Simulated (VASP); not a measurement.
Input of a VASP 6.6.1 run:

The input INCAR:

```
  PREC = Accurate
  ENCUT = 500
  EDIFF = 1E-6
  ISMEAR = 0
  SIGMA = 0.1
  LREAL = F
  LASPH = T
  NELM = 120
  ALGO = Normal
  ISIF = 2
  LWAVE = F
  LCHARG = T
  GGA = PE
  LELF = T
  LVHAR = T
  NBANDS = 11
  GGA_COMPAT = F
```

The input KPOINTS:

```
Automatic mesh
0
Gamma
  8 8 8
```

Contents of POSCAR:

```
Si
1.0
   -2.2947974664      2.4733434816      1.3485250374
    2.2947974664     -2.4733434816      1.3485250374
    2.2947974664      2.4733434816     -1.3485250374
Si
2
Direct
    0.1719089123      0.9219089123      0.2500000000
    0.8280910877      0.0780910877      0.7500000000
```

Potentials or basis: VASP PAW PBE potentials, release 64 (Si).

Run with:

```sh
$ cat potpaw_PBE.64/Si/POTCAR > POTCAR
$ mpirun -np 1 vasp_std > vasp.out
```

(1) Predict the band gap on the k mesh.

(2) Estimate the pressure.

(3) What does it give for the largest force?

## Answers

(1) zero (bands 4 and 5 overlap by 6.35 eV).

(2) 0.5 GPa.

(3) 0.050 eV/Å.

The PBE single point behind this (2 atoms in its input) took 25 s on one MPI rank of Intel Xeon (Emerald Rapids). The host was shared with other jobs, which can slow a run.
